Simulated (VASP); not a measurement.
# MgO in VASP: a series of runs

Runs on MgO. Level: PBE. Tasks: single point.

All numbers are computed with VASP 6.6.1; they aren't measurements. Logs are shortened: lines on timing, memory, paths and dates and some standing lists are left out, and cuts for length are marked.

## 1. The cell of the first run

The structure is orthorhombic, space group Imm2 (No. 44). Conventional cell: a = 3.521 Å, b = 8.479 Å, c = 6.099 Å, α = 90.00°, β = 90.00°, γ = 90.00°. Within 2.7 Å of Mg (site symmetry m) lie 5 O at 2.03 to 2.17 Å. Mg (site symmetry mm2) has 5 O at 1.99 to 2.13 Å within 2.6 Å. Mg (site symmetry mm2) has 5 O at 2.00 to 2.12 Å within 2.7 Å. Within 2.6 Å of O (site symmetry mm2) lie 5 Mg at 1.99 to 2.07 Å. Within 2.7 Å of O (site symmetry mm2) lie 5 Mg at 2.06 to 2.17 Å. O (site symmetry m) has 5 Mg at 2.03 to 2.13 Å within 2.7 Å.

## 2. Single point, PBE (atoms displaced along a vibrational mode)

INCAR

```
PREC = Accurate
ENCUT = 520
EDIFF = 1E-6
ISMEAR = 0
SIGMA = 0.05
LREAL = False
LASPH = True
NELM = 80
ALGO = Normal
ISIF = 2
LWAVE = False
LCHARG = False
GGA = PE
NBANDS = 26
```

KPOINTS

```
regular mesh
0
Gamma
  8 8 8
```

POSCAR

```
MgO
1.0
    3.5213164963      0.0000000000      0.0000000000
    1.7606582482     -3.0495495405     -4.2393824239
    1.7606582481      3.0495495406     -4.2393824239
Mg O
4 4
Direct
    0.8692870638      0.4640462699      0.7973796025
    0.3807129362      0.9526203967      0.2859537309
    0.1249999998      0.5520780406      0.1979219598
    0.6250000002      0.0312552928      0.7187447068
    0.6250000000      0.7030877900      0.0469122100
    0.1250000000      0.2135788766      0.5364211234
    0.3756183404      0.2910483261      0.9577149931
    0.8743816596      0.7922850073      0.4589516735
```

Potentials or basis: VASP PAW PBE potentials, release 64 (Mg, O).

Run with:

```
$ cat potpaw_PBE.64/Mg/POTCAR potpaw_PBE.64/O/POTCAR > POTCAR
$ mpirun -np 1 vasp_std > vasp.out
```

OUTCAR:

```text
PREC = Accurate
   ENCUT = 520
   EDIFF = 1E-6
   ISMEAR = 0
   LREAL = False
   LASPH = True
   NELM = 80
   ISIF = 2
   GGA = PE

 ion  position               nearest neighbor table
   1  0.869  0.464  0.797-   8 2.03   7 2.03   7 2.03   5 2.07   6 2.17   4 2.86   3 2.88   3 2.88
                             4 2.99   4 2.99   3 3.02   2 3.52   2 3.52   2 3.52   2 3.52
   2  0.381  0.953  0.286-   7 2.03   8 2.03   8 2.03   5 2.07   6 2.17   4 2.86   3 2.88   3 2.88
                             4 2.99   4 2.99   3 3.02   1 3.52   1 3.52   1 3.52   1 3.52
   3  0.125  0.552  0.198-   5 1.99   5 1.99   6 2.06   8 2.13   7 2.13   2 2.88   2 2.88   1 2.88
                             1 2.88   1 3.02   2 3.02   4 3.41   4 3.41   4 3.63   4 3.63
   4  0.625  0.031  0.719-   5 2.00   6 2.08   6 2.08   8 2.12   7 2.12   1 2.86   2 2.86   2 2.99
                             2 2.99   1 2.99   1 2.99   3 3.41   3 3.41   3 3.63   3 3.63
   5  0.625  0.703  0.047-   3 1.99   3 1.99   4 2.00   2 2.07   1 2.07
   6  0.125  0.214  0.536-   3 2.06   4 2.08   4 2.08   1 2.17   2 2.17
   7  0.376  0.291  0.958-   2 2.03   1 2.03   1 2.03   4 2.12   3 2.13
   8  0.874  0.792  0.459-   1 2.03   2 2.03   2 2.03   4 2.12   3 2.13

  LATTYP: Found a body centered orthorhombic cell.
 ALAT       =     3.5213164963
 B/A-ratio  =     1.7320508076
 C/A-ratio  =     2.4078394705

  Lattice vectors:

 A1 = (  -1.7606582482,   3.0495495405,   4.2393824239)
 A2 = (   1.7606582482,  -3.0495495406,   4.2393824239)
 A3 = (   1.7606582481,   3.0495495406,  -4.2393824239)

Analysis of symmetry for initial positions (statically):
=====================================================================
 Subroutine PRICEL returns:
 Original cell was already a primitive cell.

 Routine SETGRP: Setting up the symmetry group for a
 body centered orthorhombic supercell.

 Subroutine GETGRP returns: Found  4 space group operations
 (whereof  2 operations were pure point group operations)
 out of a pool of  8 trial point group operations.

The static configuration has the point symmetry C_1h.
 The point group associated with its full space group is C_2v.

Analysis of symmetry for dynamics (positions and initial velocities):
=====================================================================
 Subroutine PRICEL returns:
 Original cell was already a primitive cell.

 Routine SETGRP: Setting up the symmetry group for a
 body centered orthorhombic supercell.

 Subroutine GETGRP returns: Found  4 space group operations
 (whereof  2 operations were pure point group operations)
 out of a pool of  8 trial point group operations.

The dynamic configuration has the point symmetry C_1h.
 The point group associated with its full space group is C_2v.

 Subroutine INISYM returns: Found  4 space group operations
 (whereof  2 operations are pure point group operations),
 and found     1 'primitive' translations

----------------------------------------------------------------------------------------

                                     Primitive cell

  volume of cell :      91.0486

  direct lattice vectors                    reciprocal lattice vectors
     3.521316496  0.000000000  0.000000000     0.283984697  0.000000000  0.117941707
     1.760658248 -3.049549541 -4.239382424     0.000000000 -0.163958642 -0.117941707
     1.760658248  3.049549541 -4.239382424     0.000000000  0.163958642 -0.117941707

  length of vectors
     3.521316496  5.511082761  5.511082761     0.307502121  0.201971984  0.201971984

  position of ions in fractional coordinates (direct lattice)
     0.869287064  0.464046270  0.797379603
     0.380712936  0.952620397  0.285953731
     0.125000000  0.552078041  0.197921960
     0.625000000  0.031255293  0.718744707
     0.625000000  0.703087790  0.046912210
     0.125000000  0.213578877  0.536421123
     0.375618340  0.291048326  0.957714993
     0.874381660  0.792285007  0.458951674

  ion indices of the primitive-cell ions
   primitive index   ion index
                 1           1
                 2           2
                 3           3
                 4           4
                 5           5
                 6           6
                 7           7
                 8           8

----------------------------------------------------------------------------------------

 KPOINTS: regular mesh

Automatic generation of k-mesh.
 Grid dimensions read from file:
 generate k-points for:    8    8    8

 Generating k-lattice:

  Cartesian coordinates                     Fractional coordinates (reciprocal lattice)
     0.035498087  0.000000000  0.014742713     0.125000000 -0.000000000  0.000000000
     0.000000000 -0.020494830 -0.014742713     0.000000000  0.125000000  0.000000000
     0.000000000  0.020494830 -0.014742713     0.000000000  0.000000000  0.125000000

  Length of vectors
     0.038437765  0.025246498  0.025246498

  Shift w.r.t. Gamma in fractional coordinates (k-lattice)
     0.000000000  0.000000000  0.000000000

 Subroutine IBZKPT returns following result:
 ===========================================

 Found     95 irreducible k-points:

 Following reciprocal coordinates:
            Coordinates               Weight
  0.000000  0.000000  0.000000      1.000000
  0.125000  0.000000  0.000000      4.000000
  0.250000  0.000000  0.000000      4.000000
  0.375000 -0.000000 -0.000000      4.000000
  0.500000  0.000000  0.000000      2.000000
  0.000000  0.125000  0.000000      4.000000
[... 16 lines left out ...]
  0.125000  0.375000  0.000000      8.000000
  0.250000  0.375000  0.000000      8.000000
 [... further k-points ...]
   k-points           NKPTS =     95   k-points in BZ     NKDIM =     95   number of bands    NBANDS=     26
   number of dos      NEDOS =    301   number of ions     NIONS =      8
   total plane-waves  NPLWV =  49392
   dimension x,y,z NGX =    28 NGY =   42 NGZ =   42
   dimension x,y,z NGXF=    56 NGYF=   84 NGZF=   84
   ions per type =               4   4
   NGX,Y,Z   is equivalent  to a cutoff of  13.22, 12.67, 12.67 a.u.
   NGXF,Y,Z  is equivalent  to a cutoff of  26.44, 25.34, 25.34 a.u.
 SYSTEM =  unknown system
   PREC   = accura    normal or accurate (medium, high low for compatibility)
   ISTART =      0    job   : 0-new  1-cont  2-samecut
   ICHARG =      2    charge: 1-file 2-atom 10-const
   ISPIN  =      1    spin polarized calculation?
   LNONCOLLINEAR =      F non collinear calculations
   LSORBIT =      F    spin-orbit coupling
   LASPH  =      T    aspherical Exc in radial PAW
   ENCUT  =  520.0 eV  38.22 Ry    6.18 a.u.   6.55 10.25 10.25*2*pi/ulx,y,z
   NELM   =     80;   NELMIN=  2; NELMDL= -5     # of ELM steps
   EDIFF  = 0.1E-05   stopping-criterion for ELM
   LREAL  =      F    real-space projection
   EDIFFG = 0.1E-04   stopping-criterion for IOM
   NSW    =      0    number of steps for IOM
   IBRION =     -1    ionic relax: 0-MD 1-quasi-New 2-CG
   NFREE  =      0    steps in history (QN), initial steepest desc. (CG)
   ISIF   =      2    stress and relaxation
   ISYM   =      2    0-nonsym 1-usesym 2-fastsym
   POTIM  = 0.5000    time-step for ionic-motion
   TEBEG  =    0.0;   TEEND  =   0.0 temperature during run
   PSTRESS=    0.0 pullay stress
   NELECT =      32.0000    total number of electrons
   NUPDOWN=      -1.0000    fix difference up-down
   EMIN   =  10.00;   EMAX   =-10.00  energy-range for DOS
   EFERMI =   0.00;   METHOD = LEGACY
   ISMEAR =     0;   SIGMA  =   0.05  broadening in eV -4-tet -1-fermi 0-gaus
   EFERMI_NEDOS =   21; number of points for ismear=-14 and -15
   IALGO  =     38    algorithm
   IMIX   =      4    mixing-type and parameters
     AMIX     =   0.40;   BMIX     =  1.00
     AMIX_MAG =   1.60;   BMIX_MAG =  1.00
  volume/ion in A,a.u.               =      11.38        76.80
  Fermi-wavevector in a.u.,A,eV,Ry     =   1.155315  2.183229 18.160411  1.334753
  Thomas-Fermi vector in A             =   2.291944
   LORBIT       =      0    0 simple, 1 ext, 2 COOP (PROOUT), +10 PAW based schemes
   GGA     = PE    functional components
   LHFCALC =     F    Hartree Fock is set to
   AEXX    =    0.0000 exact exchange contribution
   IVDW    =     0    specifies the selected vdW correction
   LEPSILON=     F    determine dielectric tensor
   LRPA    =     F    only Hartree local field effects (RPA)
 non-spin polarized calculation
 Gauss-broadening in eV      SIGMA  =   0.05
  energy-cutoff  :      520.00
  volume of cell :       91.05
 maximum number of plane-waves:      2484
 NGX is ok and might be reduce to    28

 number of electron      32.0000004 magnetization

 Free energy of the ion-electron system (eV)
  ---------------------------------------------------
  ext. energy  EPLUGINS =         0.00000000
  ---------------------------------------------------
  free energy    TOTEN  =       -47.19911049 eV

  energy without entropy =      -47.19911049  energy(sigma->0) =      -47.19911049

 E-fermi :   2.2285     XC(G=0):  -9.9248

 val. band max:        1.9459798425   @ k =   0.0000   0.0000   0.0000
 cond. band min:       5.0022408058   @ k =   0.0000   0.0000   0.0000
 fundamental gap:      3.0562609634
 Fermi energy:         2.2285255969

 k-point     1 :       0.0000    0.0000    0.0000
  band No.  band energies     occupation
      1     -15.1683      2.00000
      2     -14.2097      2.00000
      3     -14.0838      2.00000
      4     -13.4270      2.00000
      5      -2.1862      2.00000
      6      -2.0200      2.00000
[... 18 lines left out ...]
     25      14.1620      0.00000
     26      15.5557      0.00000

 k-point     2 :       0.1250    0.0000    0.0000
  band No.  band energies     occupation
      1     -15.1116      2.00000
      2     -14.2085      2.00000
      3     -14.0721      2.00000
      4     -13.4366      2.00000
      5      -2.1217      2.00000
      6      -1.9022      2.00000
[... 18 lines left out ...]
     25      14.3227      0.00000
[... 608 lines left out ...]
     25      14.5093      0.00000
     26      14.6802      0.00000

 k-point    24 :       0.2500    0.3750    0.0000
  band No.  band energies     occupation
      1     -14.9064      2.00000
      2     -14.2044      2.00000
      3     -14.1030      2.00000
      4     -13.4860      2.00000
      5      -1.8799      2.00000
      6      -1.7466      2.00000
[... 18 lines left out ...]
     25      14.4735      0.00000
     26      14.7216      0.00000

 [... further k-points ...]

------------------------ aborting loop because EDIFF is reached ----------------------------------------

  FORCE on cell =-STRESS in cart. coord.  units (eV):
  Direction    XX          YY          ZZ          XY          YZ          ZX
  --------------------------------------------------------------------------------------
  -------------------------------------------------------------------------------------
  Total        0.0224414     -0.3558080     -0.1722995      0.0000000      0.0000000     -0.0000000
  in kB        0.3949001     -6.2611334     -3.0319454      0.0000000      0.0000000     -0.0000000
  external PRESSURE =      -2.9660596 kB  Pullay stress =       0.0000000 kB

 VOLUME and BASIS-vectors are now :
 -----------------------------------------------------------------------------
  energy-cutoff  :      520.00
  volume of cell :       91.05
      direct lattice vectors                 reciprocal lattice vectors
     3.521316496  0.000000000  0.000000000     0.283984697  0.000000000  0.117941707
     1.760658248 -3.049549541 -4.239382424     0.000000000 -0.163958642 -0.117941707
     1.760658248  3.049549541 -4.239382424     0.000000000  0.163958642 -0.117941707

 POSITION                                       TOTAL-FORCE (eV/Angst)
 -----------------------------------------------------------------------------------
      5.28197      1.01652     -5.34767        -0.000000      0.023786      1.039011
      3.52132     -2.03303     -5.25079        -0.000000      0.023786     -1.039011
      1.76066     -1.08002     -3.17954        -0.000000      1.335033      0.000000
      3.52132      2.09653     -3.17954         0.000000     -1.377457      0.000000
      3.52132     -2.00104     -3.17954         0.000000     -0.449284      0.000000
      1.76066      0.98452     -3.17954        -0.000000      0.448998      0.000000
      3.52132      2.03303     -5.29399         0.000000     -0.002431     -0.076434
      5.28197     -1.01652     -5.30447         0.000000     -0.002431      0.076434
 -----------------------------------------------------------------------------------
    total drift:                                0.000000     -0.000312     -0.000008

  FREE ENERGIE OF THE ION-ELECTRON SYSTEM (eV)
  ---------------------------------------------------
  free  energy   TOTEN  =       -47.1991104920 eV

  energy  without entropy=      -47.1991104920  energy(sigma->0) =      -47.19911049
```

Run time: 2 min. Hardware: 1 thread of Intel Xeon 6975P-C (Granite Rapids), shared host; peak memory 0.33 GiB.

What came out:

```
Free energy            : -47.1991 eV
Pressure               : -0.3 GPa
Largest force          : 1.377 eV/Å
Band gap on the k mesh : 3.06 eV
```

Forces in eV/Å, atoms in the order of the input:
```
Mg   0.000  0.024  1.039
Mg   0.000  0.024 -1.039
Mg   0.000  1.335  0.000
Mg   0.000 -1.377  0.000
O    0.000 -0.449  0.000
O    0.000  0.449  0.000
O    0.000 -0.002 -0.076
O    0.000 -0.002  0.076
```

Stress tensor (GPa, compression positive):
```
 0.04  0.00  0.00
 0.00 -0.63  0.00
 0.00  0.00 -0.30
```

Caveat: the cell differs from its parent crystal (atoms displaced along a vibrational mode); forces of over 1 eV/Å act on the atoms, so gaps and moduli don't describe the material at rest.

## 3. Single point, PBE (atoms displaced along a vibrational mode)

INCAR

```
SYSTEM = MgO
  PREC = Accurate
  ENCUT = 520
  EDIFF = 1E-6
  ISMEAR = 0
  SIGMA = 0.05
  LREAL = .FALSE.
  LASPH = .TRUE.
  NELM = 100
  ALGO = Normal
  ISIF = 2
  LWAVE = .FALSE.
  LCHARG = .TRUE.
  GGA = PE
  LELF = .TRUE.
  LVHAR = .TRUE.
  NBANDS = 26
```

KPOINTS

```
Automatic mesh
0
G
  8 8 8
  0 0 0
```

POSCAR

```
MgO
1.0
    3.5213164963      0.0000000000      0.0000000000
    1.7606582482     -3.0495495405     -4.2393824239
    1.7606582481      3.0495495406     -4.2393824239
Mg O
4 4
Direct
    0.8777949055      0.4555384278      0.7888717612
    0.3777949055      0.9555384278      0.2888717612
    0.1277949055      0.5388717612      0.2055384278
    0.6277949055      0.0388717612      0.7055384278
    0.6207540985      0.7125792348      0.0459125682
    0.1207540985      0.2125792348      0.5459125682
    0.3707540985      0.2959125682      0.9625792348
    0.8707540985      0.7959125682      0.4625792348
```

Potentials or basis: VASP PAW PBE potentials, release 64 (Mg, O).

Run with:

```
$ cat potpaw_PBE.64/Mg/POTCAR potpaw_PBE.64/O/POTCAR > POTCAR
$ mpirun -np 1 vasp_std > vasp.out
```

Wall time 2 min (1 thread of Intel Xeon 6975P-C (Granite Rapids), shared host); peak memory 0.33 GiB.

The run converged. Its results:

```
Free energy            : -47.3195 eV
Pressure               : -0.3 GPa
Largest force          : 0.263 eV/Å
Band gap on the k mesh : 3.26 eV
```

Forces in eV/Å, atoms in the order of the input:
```
Mg   0.000  0.000 -0.263
Mg   0.000  0.000 -0.263
Mg   0.000  0.000 -0.263
Mg   0.000  0.000 -0.263
O    0.000  0.000  0.263
O    0.000  0.000  0.263
O    0.000  0.000  0.263
O    0.000  0.000  0.263
```

Stress tensor (GPa, compression positive):
```
-0.65  0.00  0.00
 0.00 -0.65  0.00
 0.00  0.00  0.27
```

Levels at points of the mesh, in eV from the valence-band top:
```
           k point  band 13  band 14  band 15  band 16  band 17  band 18  band 19  band 20
(0.00, 0.00, 0.00)    -0.78    -0.77    -0.77     0.00     3.26     7.20     7.20     9.18
(0.50, 0.00, 0.00)    -1.18    -1.18    -0.54    -0.54     7.03     7.03     8.66     8.66
(0.00, 0.50, 0.00)    -0.84    -0.84    -0.42    -0.42     5.61     5.61     8.61     8.61
(0.50, 0.50, 0.00)    -1.24    -0.78    -0.78    -0.52     6.91     7.20     7.20     8.73
(0.00, 0.50, 0.50)    -1.23    -1.23    -1.23    -0.52     6.27     6.27     6.91     8.73
```

Caveat: the cell differs from its parent crystal (atoms displaced along a vibrational mode). A k mesh can miss the band edges.

## 4. Single point, PBE (atoms displaced along a vibrational mode)

INCAR

```
SYSTEM = MgO
  PREC = Accurate
  ENCUT = 520
  EDIFF = 1E-6
  ISMEAR = 0
  SIGMA = 0.05
  LREAL = .FALSE.
  LASPH = .TRUE.
  NELM = 60
  ALGO = Normal
  ISIF = 2
  LWAVE = .FALSE.
  LCHARG = .FALSE.
  GGA = PE
  NBANDS = 26
```

KPOINTS

```
regular mesh
0
G
  8 8 8
  0 0 0
```

POSCAR

```
MgO
1.0
    3.5213164963      0.0000000000      0.0000000000
    1.7606582482     -3.0495495405     -4.2393824239
    1.7606582481      3.0495495406     -4.2393824239
Mg O
4 4
Direct
    0.8805898109      0.4527435224      0.7860768558
    0.3805898109      0.9527435224      0.2860768558
    0.1305898109      0.5360768558      0.2027435224
    0.6305898109      0.0360768558      0.7027435224
    0.6165081971      0.7168251362      0.0501584696
    0.1165081971      0.2168251362      0.5501584696
    0.3665081971      0.3001584696      0.9668251362
    0.8665081971      0.8001584696      0.4668251362
```

Run with:

```
$ cat potpaw_PBE.64/Mg/POTCAR potpaw_PBE.64/O/POTCAR > POTCAR
$ mpirun -np 1 vasp_std > vasp.out
```

Wall time 1.8 min (1 thread of Intel Xeon 6975P-C (Granite Rapids), shared host); peak memory 0.33 GiB.

The run converged. Its results:

* Free energy: -47.2207 eV
* Pressure: 0.4 GPa
* Largest force: 0.576 eV/Å
* Band gap on the k mesh: 3.28 eV

Forces on the atoms (eV/Å):
```
Mg   0.000  0.000 -0.576
Mg   0.000  0.000 -0.576
Mg   0.000  0.000 -0.576
Mg   0.000  0.000 -0.576
O    0.000  0.000  0.576
O    0.000  0.000  0.576
O    0.000  0.000  0.576
O    0.000  0.000  0.576
```

Stress tensor (GPa, compression positive):
```
-0.96  0.00  0.00
 0.00 -0.96  0.00
 0.00  0.00  3.25
```

Levels at points of the mesh, in eV from the valence-band top:
```
           k point  band 14  band 15  band 16  band 17  band 18  band 19
(0.00, 0.00, 0.00)    -0.75    -0.75     0.00     3.28     7.23     7.23
(0.50, 0.00, 0.00)    -1.16    -0.53    -0.53     7.05     7.05     8.68
(0.00, 0.50, 0.00)    -0.82    -0.41    -0.41     5.63     5.63     8.61
(0.50, 0.50, 0.00)    -0.76    -0.76    -0.50     6.93     7.23     7.23
(0.00, 0.50, 0.50)    -1.21    -1.21    -0.50     6.27     6.27     6.93
```

Caveat: the cell differs from its parent crystal (atoms displaced along a vibrational mode).

## 5. The runs side by side

| cell | gap on the mesh (eV) | pressure (GPa) | largest force (eV/Å) |
| --- | --- | --- | --- |
| as given, atomic positions A | 3.06 | -0.3 | 1.38 |
| as given, atomic positions B | 3.26 | -0.3 | 0.26 |
| as given, atomic positions C | 3.28 | 0.4 | 0.58 |

Alike in all rows: task single point; level PBE; potentials or basis VASP PAW PBE potentials, release 64 (Mg, O); no spin polarisation; k mesh 8 × 8 × 8; cutoff (eV) 520; smearing gaussian 0.05 eV.

Caveats: forces of over 1 eV/Å act on the atoms, so gaps and moduli don't describe the material at rest (at least some runs).

Absolute energies hang on the potentials; compare differences alone.
